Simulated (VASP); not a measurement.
# PtS2 in VASP: further runs

The runs below take PtS2 through single point, with PBE+D3(BJ).

Everything below comes from runs of VASP 6.6.1. Logs are shortened: lines on timing, memory, paths and dates and some standing lists are left out, and cuts for length are marked.

### Step 1. The cell of the first run

The cell holds a slab with vacuum, 3 atoms: a = 3.683 Å, b = 3.683 Å, c = 30.825 Å, α = 90.00°, β = 90.00°, γ = 120.00°.

### Step 2. Single point, PBE+D3(BJ)

Input file INCAR:

```
SYSTEM = PtS2
ALGO = Normal ; DIPOL = 0.5 0.5 0.500
EDIFF = 1E-6 ; ENCUT = 520
GGA = PE ; IDIPOL = 3
ISIF = 2 ; ISMEAR = 0
IVDW = 12 ; LASPH = .TRUE.
LCHARG = .TRUE. ; LDIPOL = .TRUE.
LELF = .TRUE. ; LREAL = .FALSE.
LVACPOTAV = .TRUE. ; LVHAR = .TRUE.
LWAVE = .FALSE. ; NBANDS = 18
NELM = 100 ; PREC = Accurate
SIGMA = 0.02
```

Input file KPOINTS:

```
k-points
0
G
  9 9 1
  0 0 0
```

Input file POSCAR:

```
PtS2
1.0
    3.6830000000      0.0000000000      0.0000000000
   -1.8415000000      3.1895715621      0.0000000000
    0.0000000000      0.0000000000     30.8254864268
S Pt
2 1
Direct
    0.6666666667      0.3333333333      0.4583137154
    0.3333333333      0.6666666667      0.5416862846
    0.0000000000      0.0000000000      0.5000000000
```

Potentials or basis: VASP PAW PBE potentials, release 64 (S, Pt).

Started as:

```bash
$ cat potpaw_PBE.64/S/POTCAR potpaw_PBE.64/Pt/POTCAR > POTCAR
$ mpirun -np 1 vasp_std > vasp.out
```

OUTCAR:

```text
SYSTEM = PtS2
   EDIFF = 1E-6
   ENCUT = 520
   GGA = PE
   ISIF = 2
   ISMEAR = 0
   IVDW = 12
   LASPH = .TRUE.
   LREAL = .FALSE.
   NELM = 100
   PREC = Accurate
 IVDW          = 12

 ion  position               nearest neighbor table
   1  0.667  0.333  0.458-   3 2.48   3 2.48   3 2.48
   2  0.333  0.667  0.542-   3 2.48   3 2.48   3 2.48
   3  0.000  0.000  0.500-   1 2.48   2 2.48   2 2.48   1 2.48   1 2.48   2 2.48

  LATTYP: Found a hexagonal cell.
 ALAT       =     3.6830000000
 C/A-ratio  =     8.3696677781

  Lattice vectors:

 A1 = (   3.6830000000,   0.0000000000,   0.0000000000)
 A2 = (  -1.8415000000,   3.1895715621,   0.0000000000)
 A3 = (   0.0000000000,   0.0000000000,  30.8254864268)

Analysis of symmetry for initial positions (statically):
=====================================================================
 Subroutine PRICEL returns:
 Original cell was already a primitive cell.

 Routine SETGRP: Setting up the symmetry group for a
 hexagonal supercell.

 Subroutine GETGRP returns: Found 12 space group operations
 (whereof 12 operations were pure point group operations)
 out of a pool of 24 trial point group operations.

The static configuration has the point symmetry D_3d.

Analysis of symmetry for dynamics (positions and initial velocities):
=====================================================================
 Subroutine PRICEL returns:
 Original cell was already a primitive cell.

 Routine SETGRP: Setting up the symmetry group for a
 hexagonal supercell.

 Subroutine GETGRP returns: Found 12 space group operations
 (whereof 12 operations were pure point group operations)
 out of a pool of 24 trial point group operations.

The dynamic configuration has the point symmetry D_3d.

 Subroutine INISYM returns: Found 12 space group operations
 (whereof 12 operations are pure point group operations),
 and found     1 'primitive' translations

----------------------------------------------------------------------------------------

                                     Primitive cell

  volume of cell :     362.1129

  direct lattice vectors                    reciprocal lattice vectors
     3.683000000  0.000000000  0.000000000     0.271517784  0.156760866  0.000000000
    -1.841500000  3.189571562  0.000000000     0.000000000  0.313521732  0.000000000
     0.000000000  0.000000000 30.825486427     0.000000000  0.000000000  0.032440688

  length of vectors
     3.683000000  3.683000000 30.825486427     0.313521732  0.313521732  0.032440688

  position of ions in fractional coordinates (direct lattice)
     0.666666667  0.333333333  0.458313715
     0.333333333  0.666666667  0.541686285
     0.000000000  0.000000000  0.500000000

  ion indices of the primitive-cell ions
   primitive index   ion index
                 1           1
                 2           2
                 3           3

----------------------------------------------------------------------------------------

 KPOINTS: k-points

Automatic generation of k-mesh.
 Grid dimensions read from file:
 generate k-points for:    9    9    1

 Generating k-lattice:

  Cartesian coordinates                     Fractional coordinates (reciprocal lattice)
     0.030168643  0.017417874  0.000000000     0.111111111 -0.000000000  0.000000000
     0.000000000  0.034835748  0.000000000     0.000000000  0.111111111  0.000000000
     0.000000000  0.000000000  0.032440688     0.000000000  0.000000000  1.000000000

  Length of vectors
     0.034835748  0.034835748  0.032440688

  Shift w.r.t. Gamma in fractional coordinates (k-lattice)
     0.000000000  0.000000000  0.000000000

 Subroutine IBZKPT returns following result:
 ===========================================

 Found     12 irreducible k-points:

 Following reciprocal coordinates:
            Coordinates               Weight
  0.000000  0.000000  0.000000      1.000000
  0.111111 -0.000000  0.000000      6.000000
  0.222222 -0.000000  0.000000      6.000000
  0.333333 -0.000000  0.000000      6.000000
  0.444444 -0.000000  0.000000      6.000000
  0.111111  0.111111  0.000000      6.000000
  0.222222  0.111111  0.000000     12.000000
  0.333333  0.111111  0.000000     12.000000
  0.444444  0.111111  0.000000      6.000000
  0.222222  0.222222  0.000000      6.000000
  0.333333  0.222222  0.000000     12.000000
  0.333333  0.333333  0.000000      2.000000
   k-points           NKPTS =     12   k-points in BZ     NKDIM =     12   number of bands    NBANDS=     18
   number of dos      NEDOS =    301   number of ions     NIONS =      3
   total plane-waves  NPLWV = 188160
   dimension x,y,z NGX =    28 NGY =   28 NGZ =  240
   dimension x,y,z NGXF=    56 NGYF=   56 NGZF=  480
   ions per type =               2   1
   NGX,Y,Z   is equivalent  to a cutoff of  12.64, 12.64, 12.94 a.u.
   NGXF,Y,Z  is equivalent  to a cutoff of  25.28, 25.28, 25.89 a.u.
 SYSTEM =  PtS2
   PREC   = accura    normal or accurate (medium, high low for compatibility)
   ISTART =      0    job   : 0-new  1-cont  2-samecut
   ICHARG =      2    charge: 1-file 2-atom 10-const
   ISPIN  =      1    spin polarized calculation?
   LNONCOLLINEAR =      F non collinear calculations
   LSORBIT =      F    spin-orbit coupling
   LASPH  =      T    aspherical Exc in radial PAW
   ENCUT  =  520.0 eV  38.22 Ry    6.18 a.u.   6.85  6.85 57.31*2*pi/ulx,y,z
   NELM   =    100;   NELMIN=  2; NELMDL= -5     # of ELM steps
   EDIFF  = 0.1E-05   stopping-criterion for ELM
   LREAL  =      F    real-space projection
   EDIFFG = 0.1E-04   stopping-criterion for IOM
   NSW    =      0    number of steps for IOM
   IBRION =     -1    ionic relax: 0-MD 1-quasi-New 2-CG
   NFREE  =      0    steps in history (QN), initial steepest desc. (CG)
   ISIF   =      2    stress and relaxation
   ISYM   =      2    0-nonsym 1-usesym 2-fastsym
   POTIM  = 0.5000    time-step for ionic-motion
   TEBEG  =    0.0;   TEEND  =   0.0 temperature during run
   PSTRESS=    0.0 pullay stress
   NELECT =      22.0000    total number of electrons
   NUPDOWN=      -1.0000    fix difference up-down
   EMIN   =  10.00;   EMAX   =-10.00  energy-range for DOS
   EFERMI =   0.00;   METHOD = LEGACY
   ISMEAR =     0;   SIGMA  =   0.02  broadening in eV -4-tet -1-fermi 0-gaus
   EFERMI_NEDOS =   21; number of points for ismear=-14 and -15
   IALGO  =     38    algorithm
   IMIX   =      4    mixing-type and parameters
     AMIX     =   0.40;   BMIX     =  1.00
     AMIX_MAG =   1.60;   BMIX_MAG =  1.00
  volume/ion in A,a.u.               =     120.70       814.55
  Fermi-wavevector in a.u.,A,eV,Ry     =   0.643578  1.216186  5.635430  0.414192
  Thomas-Fermi vector in A             =   1.710623
   LORBIT       =      0    0 simple, 1 ext, 2 COOP (PROOUT), +10 PAW based schemes
   GGA     = PE    functional components
   LHFCALC =     F    Hartree Fock is set to
   AEXX    =    0.0000 exact exchange contribution
   IVDW    =    12    specifies the selected vdW correction
   LEPSILON=     F    determine dielectric tensor
   LRPA    =     F    only Hartree local field effects (RPA)
 non-spin polarized calculation
 Gauss-broadening in eV      SIGMA  =   0.02
  energy-cutoff  :      520.00
  volume of cell :      362.11
 maximum number of plane-waves:      9789
 NGX is ok and might be reduce to    28

 dipolmoment           0.000000      0.000000      0.000000 electrons x Angstroem

 number of electron      21.9999999 magnetization

 dipolmoment           0.000000      0.000000     -0.000000 electrons x Angstroem

 Free energy of the ion-electron system (eV)
  ---------------------------------------------------
  ext. energy  EPLUGINS =         0.00000000
  ---------------------------------------------------
  free energy    TOTEN  =       -15.23716801 eV

  energy without entropy =      -15.23716801  energy(sigma->0) =      -15.23716801

 E-fermi :  -4.4802     XC(G=0):  -2.0987

 val. band max:       -4.6032696647   @ k =   0.1111  -0.0000   0.0000
 cond. band min:      -2.9684243002   @ k =   0.2222  -0.0000   0.0000
 fundamental gap:      1.6348453644
 Fermi energy:        -4.4802334678

 k-point     1 :       0.0000    0.0000    0.0000
  band No.  band energies     occupation
      1     -17.7922      2.00000
      2     -16.0681      2.00000
      3      -9.3364      2.00000
      4      -9.3364      2.00000
      5      -9.1533      2.00000
      6      -6.9690      2.00000
[... 10 lines left out ...]
     17       1.8087      0.00000
     18       2.1115      0.00000

 k-point     2 :       0.1111   -0.0000    0.0000
  band No.  band energies     occupation
      1     -17.6671      2.00000
      2     -16.0862      2.00000
      3      -9.3276      2.00000
      4      -9.2583      2.00000
      5      -9.0316      2.00000
      6      -7.1906      2.00000
[... 10 lines left out ...]
     17       2.1299      0.00000
     18       2.2852      0.00000

 k-point     3 :       0.2222   -0.0000    0.0000
  band No.  band energies     occupation
      1     -17.3232      2.00000
      2     -16.1342      2.00000
      3      -9.2644      2.00000
      4      -9.0731      2.00000
      5      -8.7443      2.00000
      6      -7.8843      2.00000
[... 10 lines left out ...]
     17       2.6000      0.00000
     18       2.8863      0.00000

 k-point     4 :       0.3333   -0.0000    0.0000
  band No.  band energies     occupation
      1     -16.8685      2.00000
      2     -16.1926      2.00000
      3      -9.4530      2.00000
      4      -8.9189      2.00000
      5      -8.7044      2.00000
      6      -7.9541      2.00000
[... 123 lines left out ...]
      4      -8.9429      2.00000
      5      -8.5635      2.00000
      6      -7.9278      2.00000
[... 10 lines left out ...]
     17       4.0686      0.00000
     18       4.1423      0.00000

 k-point    11 :       0.3333    0.2222    0.0000
  band No.  band energies     occupation
      1     -16.3629      2.00000
      2     -16.2498      2.00000
      3      -9.6068      2.00000
      4      -8.9663      2.00000
      5      -8.4494      2.00000
      6      -7.7723      2.00000
[... 10 lines left out ...]
     17       4.5047      0.00000
     18       4.9714      0.00000

 k-point    12 :       0.3333    0.3333    0.0000
  band No.  band energies     occupation
      1     -16.2605      2.00000
      2     -16.2605      2.00000
      3      -9.2929      2.00000
      4      -8.9765      2.00000
      5      -8.9765      2.00000
      6      -7.6341      2.00000
[... 10 lines left out ...]
     17       4.7432      0.00000
     18       4.7629      0.00000

------------------------ aborting loop because EDIFF is reached ----------------------------------------

 vacuum level on the upper side and lower side of the slab       (xc-potential included)        -0.138        -0.138

 Edisp (eV)   -0.75607

 E8    (eV) :    -0.3259

  FORCE on cell =-STRESS in cart. coord.  units (eV):
  Direction    XX          YY          ZZ          XY          YZ          ZX
  --------------------------------------------------------------------------------------
  -------------------------------------------------------------------------------------
  Total      -5.31919    -5.31919    -3.36619     0.00000     0.00000     0.00000
  in kB     -23.53488   -23.53488   -14.89380     0.00000     0.00000     0.00000
  external pressure =      -20.65 kB  Pullay stress =        0.00 kB

 VOLUME and BASIS-vectors are now :
 -----------------------------------------------------------------------------
  energy-cutoff  :      520.00
  volume of cell :      362.11
      direct lattice vectors                 reciprocal lattice vectors
     3.683000000  0.000000000  0.000000000     0.271517784  0.156760866  0.000000000
    -1.841500000  3.189571562  0.000000000     0.000000000  0.313521732  0.000000000
     0.000000000  0.000000000 30.825486427     0.000000000  0.000000000  0.032440688

 POSITION                                       TOTAL-FORCE (eV/Angst)
 -----------------------------------------------------------------------------------
      1.84150      1.06319     14.12774         0.000000     -0.000000      1.299444
     -0.00000      2.12638     16.69774        -0.000000      0.000000     -1.299444
      0.00000      0.00000     15.41274        -0.000000      0.000000      0.000000
 -----------------------------------------------------------------------------------
    total drift:                                0.000000     -0.000000      0.000000

  FREE ENERGIE OF THE ION-ELECTRON SYSTEM (eV)
  ---------------------------------------------------
  free  energy   TOTEN  =       -15.9932365627 eV

  energy  without entropy=      -15.9932365627  energy(sigma->0) =      -15.99323656

 vacuum level on the upper side and lower side of the slab         1.840         1.840
```

It took 92 s on 1 thread of Intel Xeon Platinum 8559C (Emerald Rapids), shared host; peak memory 0.47 GiB.

What came out:

| Property | Result |
| --- | --- |
| Free energy | -15.9932 eV |
| Largest force | 1.299 eV/Å |
| Band gap on the k mesh | 1.63 eV (least direct gap 1.69 eV) |
| Dispersion energy per atom | -0.252 eV |
| Ionisation potential of the upper face | 6.44 eV |

Forces in eV/Å, atoms in the order of the input:
```
S    0.000  0.000  1.299
S    0.000  0.000 -1.299
Pt   0.000  0.000  0.000
```

Caveat: spin-orbit coupling is left out, which moves the levels of the heavy elements.

### Step 3. Single point, PBE+D3(BJ)

This run uses another cell than the first one.

Input file INCAR:

```
PREC = Accurate
ENCUT = 520
EDIFF = 1E-7
ISMEAR = 0
SIGMA = 0.02
LREAL = False
LASPH = True
NELM = 60
ALGO = Normal
ISIF = 2
LWAVE = False
LCHARG = False
LDIPOL = True
IDIPOL = 3
DIPOL = 0.5 0.5 0.500
GGA = PE
IVDW = 12
NBANDS = 18
```

Input file KPOINTS:

```
regular mesh
0
Gamma
  9 9 1
```

Input file POSCAR:

```
PtS2
1.0
    3.5410000000      0.0000000000      0.0000000000
   -1.7705000000      3.0665959548      0.0000000000
    0.0000000000      0.0000000000     30.8254864268
S Pt
2 1
Direct
    0.6666666667      0.3333333333      0.4590111902
    0.3333333333      0.6666666667      0.5409888098
    0.0000000000      0.0000000000      0.5000000000
```

Potentials or basis: VASP PAW PBE potentials, release 64 (S, Pt).

Started as:

```bash
$ cat potpaw_PBE.64/S/POTCAR potpaw_PBE.64/Pt/POTCAR > POTCAR
$ mpirun -np 1 vasp_std > vasp.out
```

It took 4.3 min on 1 thread of Intel Xeon (Emerald Rapids), shared host; peak memory 0.46 GiB.

Results (log left out):

```
Free energy                : -16.2730 eV
Largest force              : 0.309 eV/Å
Band gap on the k mesh     : 1.81 eV (least direct gap 1.90 eV)
Dispersion energy per atom : -0.275 eV
```

Forces on the atoms (eV/Å):
```
S    0.000  0.000  0.309
S    0.000  0.000 -0.309
Pt   0.000  0.000  0.000
```

Levels at points of the mesh, in eV from the valence-band top:
```
           k point  band 9  band 10  band 11  band 12  band 13  band 14
(0.00, 0.00, 0.00)   -0.69    -0.17    -0.17     3.20     3.20     5.43
```

Caveat: spin-orbit coupling is left out, which moves the levels of the heavy elements.
